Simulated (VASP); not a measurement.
# SiO2 (P3_121) in VASP: further runs

Runs on SiO2. Level: PBE. Tasks: single point, relaxation of the atoms.

Everything below comes from runs of VASP 6.6.1. Logs are shortened: lines on timing, memory, paths and dates and some standing lists are left out, and cuts for length are marked.

### 1 The cell of the first run

It takes space group P3_121 (No. 152, trigonal). The conventional cell has a = 4.916 Å, b = 4.916 Å, c = 5.409 Å, α = 90.00°, β = 90.00°, γ = 120.00°. Within 2.2 Å of Si (site symmetry 2) lie 4 O at 1.62 to 1.63 Å. O (site symmetry 1) has 2 Si at 1.62 to 1.63 Å within 2.2 Å.

### 2 Single point, PBE

The input, INCAR:

```
SYSTEM = SiO2
ALGO = Normal ; EDIFF = 1E-6
ENCUT = 600 ; GGA = PE
GGA_COMPAT = .False. ; ISIF = 2
ISMEAR = 0 ; LASPH = .True.
LCHARG = .True. ; LELF = .True.
LREAL = .False. ; LVHAR = .True.
LWAVE = .False. ; NBANDS = 34
NELM = 120 ; PREC = Accurate
SIGMA = 0.01
```

The input, KPOINTS:

```
k-points
0
Gamma
  4 4 4
  0 0 0
```

The input, POSCAR:

```
SiO2
1.0
    4.9158000000      0.0000000000      0.0000000000
   -2.4579000000      4.2572076799      0.0000000000
    0.0000000000      0.0000000000      5.4091000000
Si O
3 6
Direct
    0.5340493808      0.0000000000      0.3333333333
    0.0000000000      0.5340493808      0.6666666667
    0.4659506192      0.4659506192      0.0000000000
    0.1359568070      0.4101045731      0.8872147563
    0.5898954269      0.7258522339      0.2205480896
    0.2741477661      0.8640431930      0.5538814230
    0.4101045731      0.1359568070      0.1127852437
    0.7258522339      0.5898954269      0.7794519104
    0.8640431930      0.2741477661      0.4461185770
```

Potentials or basis: VASP PAW PBE potentials, release 64 (Si, O).

Command:

```sh
$ cat potpaw_PBE.64/Si/POTCAR potpaw_PBE.64/O/POTCAR > POTCAR
$ mpirun -np 1 vasp_std > vasp.out
```

OUTCAR:

```text
SYSTEM = SiO2
   EDIFF = 1E-6
   ENCUT = 600
   GGA = PE
   ISIF = 2
   ISMEAR = 0
   LASPH = .True.
   LREAL = .False.
   NELM = 120
   PREC = Accurate

 ion  position               nearest neighbor table
   1  0.534  0.000  0.333-   5 1.62   9 1.62   7 1.63   6 1.63   3 3.06   3 3.06   2 3.06   2 3.06

   2  0.000  0.534  0.667-   6 1.62   8 1.62   4 1.63   9 1.63   3 3.06   3 3.06   1 3.06   1 3.06

   3  0.466  0.466  0.000-   7 1.62   4 1.62   5 1.63   8 1.63   1 3.06   1 3.06   2 3.06   2 3.06

   4  0.136  0.410  0.887-   3 1.62   2 1.63
   5  0.590  0.726  0.221-   1 1.62   3 1.63
   6  0.274  0.864  0.554-   2 1.62   1 1.63
   7  0.410  0.136  0.113-   3 1.62   1 1.63
   8  0.726  0.590  0.779-   2 1.62   3 1.63
   9  0.864  0.274  0.446-   1 1.62   2 1.63

  LATTYP: Found a hexagonal cell.
 ALAT       =     4.9158000000
 C/A-ratio  =     1.1003498922

  Lattice vectors:

 A1 = (   4.9158000000,   0.0000000000,   0.0000000000)
 A2 = (  -2.4579000000,   4.2572076799,   0.0000000000)
 A3 = (   0.0000000000,   0.0000000000,   5.4091000000)

Analysis of symmetry for initial positions (statically):
=====================================================================
 Subroutine PRICEL returns:
 Original cell was already a primitive cell.

 Routine SETGRP: Setting up the symmetry group for a
 hexagonal supercell.

 Subroutine GETGRP returns: Found  6 space group operations
 (whereof  2 operations were pure point group operations)
 out of a pool of 24 trial point group operations.

The static configuration has the point symmetry C_2 .
 The point group associated with its full space group is D_3 .

Analysis of symmetry for dynamics (positions and initial velocities):
=====================================================================
 Subroutine PRICEL returns:
 Original cell was already a primitive cell.

 Routine SETGRP: Setting up the symmetry group for a
 hexagonal supercell.

 Subroutine GETGRP returns: Found  6 space group operations
 (whereof  2 operations were pure point group operations)
 out of a pool of 24 trial point group operations.

The dynamic configuration has the point symmetry C_2 .
 The point group associated with its full space group is D_3 .

 Subroutine INISYM returns: Found  6 space group operations
 (whereof  2 operations are pure point group operations),
 and found     1 'primitive' translations

[... 101 lines left out ...]
   NFREE  =      0    steps in history (QN), initial steepest desc. (CG)
   ISIF   =      2    stress and relaxation
   ISYM   =      2    0-nonsym 1-usesym 2-fastsym
   POTIM  = 0.5000    time-step for ionic-motion
   TEBEG  =    0.0;   TEEND  =   0.0 temperature during run
   PSTRESS=    0.0 pullay stress
   NELECT =      48.0000    total number of electrons
   NUPDOWN=      -1.0000    fix difference up-down
   EMIN   =  10.00;   EMAX   =-10.00  energy-range for DOS
   EFERMI =   0.00;   METHOD = LEGACY
   ISMEAR =     0;   SIGMA  =   0.01  broadening in eV -4-tet -1-fermi 0-gaus
   EFERMI_NEDOS =   21; number of points for ismear=-14 and -15
   IALGO  =     38    algorithm
   IMIX   =      4    mixing-type and parameters
     AMIX     =   0.40;   BMIX     =  1.00
     AMIX_MAG =   1.60;   BMIX_MAG =  1.00
  volume/ion in A,a.u.               =      12.58        84.88
  Fermi-wavevector in a.u.,A,eV,Ry     =   1.229912  2.324196 20.581295  1.512683
  Thomas-Fermi vector in A             =   2.364781
   LORBIT       =      0    0 simple, 1 ext, 2 COOP (PROOUT), +10 PAW based schemes
   GGA     = PE    functional components
   LHFCALC =     F    Hartree Fock is set to
   AEXX    =    0.0000 exact exchange contribution
   IVDW    =     0    specifies the selected vdW correction
   LEPSILON=     F    determine dielectric tensor
   LRPA    =     F    only Hartree local field effects (RPA)
 non-spin polarized calculation
 Gauss-broadening in eV      SIGMA  =   0.01
  energy-cutoff  :      600.00
  volume of cell :      113.20
 maximum number of plane-waves:      3787
 NGX is ok and might be reduce to    40
   NGX = 19   NGY = 19   NGZ = 21

 number of electron      47.9999989 magnetization

 Free energy of the ion-electron system (eV)
  ---------------------------------------------------
  ext. energy  EPLUGINS =         0.00000000
  ---------------------------------------------------
  free energy    TOTEN  =       -71.10608768 eV

  energy without entropy =      -71.10608768  energy(sigma->0) =      -71.10608768

 E-fermi :   1.1318     XC(G=0):  -9.2471

 val. band max:        1.0768647090   @ k =   0.2500   0.2500   0.0000
 cond. band min:       6.9488161225   @ k =   0.0000   0.0000   0.0000
 fundamental gap:      5.8719514135
 Fermi energy:         1.1317615811

 k-point     1 :       0.0000    0.0000    0.0000
  band No.  band energies     occupation
      1     -18.2223      2.00000
      2     -16.7172      2.00000
      3     -16.7172      2.00000
      4     -16.0748      2.00000
      5     -16.0748      2.00000
      6     -16.0693      2.00000
[... 470 lines left out ...]
     33      12.3649      0.00000
     34      13.0169      0.00000

------------------------ aborting loop because EDIFF is reached ----------------------------------------

  FORCE on cell =-STRESS in cart. coord.  units (eV):
  Direction    XX          YY          ZZ          XY          YZ          ZX
  --------------------------------------------------------------------------------------
  -------------------------------------------------------------------------------------
  Total        1.5023633      1.5023633      1.6750935      0.0000000      0.0000000      0.0000000
  in kB       21.2638298     21.2638298     23.7085817      0.0000000      0.0000000      0.0000000
  external PRESSURE =      22.0787471 kB  Pullay stress =       0.0000000 kB

 VOLUME and BASIS-vectors are now :
 -----------------------------------------------------------------------------
  energy-cutoff  :      600.00
  volume of cell :      113.20
      direct lattice vectors                 reciprocal lattice vectors
     4.915800000  0.000000000  0.000000000     0.203425689  0.117447876  0.000000000
    -2.457900000  4.257207680  0.000000000     0.000000000  0.234895752  0.000000000
     0.000000000  0.000000000  5.409100000     0.000000000  0.000000000  0.184873639

 POSITION                                       TOTAL-FORCE (eV/Angst)
 -----------------------------------------------------------------------------------
      2.62528      0.00000      1.80303         0.015014      0.000000      0.000000
     -1.31264      2.27356      3.60607        -0.007507      0.013003      0.000000
      1.14526      1.98365      0.00000        -0.007507     -0.013003      0.000000
     -0.33966      1.74590      4.79903        -0.001754      0.007480     -0.002867
      1.11574      3.09010      1.19297        -0.005601     -0.005259     -0.002867
     -0.77608      3.67841      2.99600         0.007355     -0.002221     -0.002867
      1.68182      0.57880      0.61007         0.007355      0.002221      0.002867
      2.11824      2.51131      4.21613        -0.001754     -0.007480      0.002867
      3.57364      1.16710      2.41310        -0.005601      0.005259      0.002867
 -----------------------------------------------------------------------------------
    total drift:                                0.000001      0.000002     -0.000000

  FREE ENERGIE OF THE ION-ELECTRON SYSTEM (eV)
  ---------------------------------------------------
  free  energy   TOTEN  =       -71.1060876792 eV

  energy  without entropy=      -71.1060876792  energy(sigma->0) =      -71.10608768
```

Run time: 1.7 min. Hardware: 1 thread of Oxide Virtual Turin-like, shared host; peak memory 0.23 GiB.

Results:

- Free energy: -71.1061 eV
- Pressure: 2.2 GPa
- Largest force: 0.015 eV/Å
- Band gap on the k mesh: 5.87 eV (least direct gap 6.13 eV)

Forces in eV/Å, atoms in the order of the input:
```
Si   0.015  0.000  0.000
Si  -0.008  0.013  0.000
Si  -0.008 -0.013  0.000
O   -0.002  0.007 -0.003
O   -0.006 -0.005 -0.003
O    0.007 -0.002 -0.003
O    0.007  0.002  0.003
O   -0.002 -0.007  0.003
O   -0.006  0.005  0.003
```

Levels at points of the mesh, in eV from the valence-band top:
```csv
k point,band 20,band 21,band 22,band 23,band 24,band 25,band 26,band 27,band 28,band 29
"(0.00, 0.00, 0.00)",-0.99,-0.99,-0.79,-0.26,-0.26,5.87,9.21,9.21,9.80,9.80
"(0.50, 0.00, 0.00)",-1.04,-0.96,-0.68,-0.24,-0.02,8.13,8.90,9.51,9.55,10.58
"(0.00, 0.00, 0.50)",-1.38,-1.21,-0.26,-0.26,-0.05,7.84,7.84,9.07,9.61,9.61
"(0.50, 0.00, 0.50)",-1.04,-0.85,-0.84,-0.55,-0.14,8.65,9.21,9.59,9.81,10.15
```

A k mesh can miss the band edges. A hybrid or GW would open this gap; PBE tends to underestimate it.

### 3 Relaxation of the atoms, PBE

The input, INCAR:

```
PREC = Accurate
ENCUT = 520
EDIFF = 1E-7
ISMEAR = 0
SIGMA = 0.01
LREAL = False
LASPH = True
NELM = 120
ALGO = Normal
ISIF = 2
LWAVE = False
LCHARG = False
GGA = PE
IBRION = 2
NSW = 80
EDIFFG = -0.003
GGA_COMPAT = False
NELMIN = 4
```

The input, KPOINTS:

```
regular mesh
0
Gamma
  4 4 4
```

The input, POSCAR:

```
SiO2
1.0
    4.9158000000      0.0000000000      0.0000000000
   -2.4579000000      4.2572076799      0.0000000000
    0.0000000000      0.0000000000      5.4091000000
Si O
3 6
Direct
    0.5303000000      0.0000000000      0.3333333333
    0.0000000000      0.5303000000      0.6666666667
    0.4697000000      0.4697000000      0.0000000000
    0.1462000000      0.4142000000      0.8810000000
    0.5858000000      0.7320000000      0.2143333333
    0.2680000000      0.8538000000      0.5476666667
    0.4142000000      0.1462000000      0.1190000000
    0.7320000000      0.5858000000      0.7856666667
    0.8538000000      0.2680000000      0.4523333333
```

Potentials or basis: VASP PAW PBE potentials, release 64 (Si, O).

Command:

```sh
$ cat potpaw_PBE.64/Si/POTCAR potpaw_PBE.64/O/POTCAR > POTCAR
$ mpirun -np 1 vasp_std > vasp.out
```

Run time: 7.9 min. Hardware: 1 thread of Oxide Virtual Turin-like, shared host; peak memory 0.21 GiB.

It converged, with:

```
Free energy               : -71.0831 eV
Energy gained by relaxing : 6.1 meV/atom
Ionic steps               : 18
Pressure after relaxing   : 2.4 GPa
Band gap on the k mesh    : 5.87 eV (least direct gap 6.12 eV)
```

Forces on the atoms (eV/Å):
```
Si  -0.002  0.000  0.000
Si   0.001 -0.002  0.000
Si   0.001  0.002  0.000
O   -0.002  0.000 -0.001
O    0.001 -0.001 -0.001
O    0.001  0.002 -0.001
O    0.001 -0.002  0.001
O   -0.002  0.000  0.001
O    0.001  0.001  0.001
```

Stress tensor (GPa, compression positive):
```
2.33 0.00 0.00
0.00 2.33 0.00
0.00 0.00 2.57
```

Step by step:
| step | energy change (eV) | largest force (eV/Å) | pressure (GPa) |
| --- | --- | --- | --- |
| 1 | 0.0000 | 0.3837 | 7.30 |
| 2 | -0.0317 | 0.1947 | 5.53 |
| 3 | -0.0412 | 0.1084 | 3.87 |
| 4 | -0.0458 | 0.1070 | 3.56 |
| 5 | -0.0508 | 0.1854 | 2.72 |
| 6 | -0.0524 | 0.1127 | 2.59 |
| 7 | -0.0530 | 0.0550 | 2.45 |
| 8 | -0.0532 | 0.0507 | 2.45 |
| 9 | -0.0538 | 0.0377 | 2.45 |
| 10 | -0.0544 | 0.0121 | 2.45 |
| 11 | -0.0538 | 0.0389 | 2.44 |
| 12 | -0.0545 | 0.0032 | 2.45 |
| 13 | -0.0545 | 0.0033 | 2.45 |
| 14 | -0.0545 | 0.0050 | 2.44 |
| 15 | -0.0545 | 0.0070 | 2.44 |
| 16 | -0.0545 | 0.0060 | 2.44 |
| 17 | -0.0545 | 0.0033 | 2.43 |
| 18 | -0.0545 | 0.0022 | 2.41 |

Final structure:
```
Si O
1.0
     4.91580    0.00000    0.00000
    -2.45790    4.25721    0.00000
     0.00000    0.00000    5.40910
Si O
3 6
Direct
  0.53442 0.00000 0.33333
  0.00000 0.53442 0.66667
  0.46558 0.46558 0.00000
  0.13573 0.41028 0.88733
  0.58972 0.72545 0.22066
  0.27455 0.86427 0.55399
  0.41028 0.13573 0.11267
  0.72545 0.58972 0.77934
  0.86427 0.27455 0.44601
```

Levels at points of the mesh, in eV from the valence-band top:
```
           k point  band 22  band 23  band 24  band 25  band 26  band 27
(0.00, 0.00, 0.00)    -0.80    -0.25    -0.25     5.87     9.21     9.21
(0.50, 0.00, 0.00)    -0.68    -0.24    -0.02     8.13     8.90     9.50
(0.00, 0.00, 0.50)    -0.26    -0.26    -0.05     7.84     7.84     9.08
(0.50, 0.00, 0.50)    -0.84    -0.55    -0.14     8.65     9.20     9.60
```
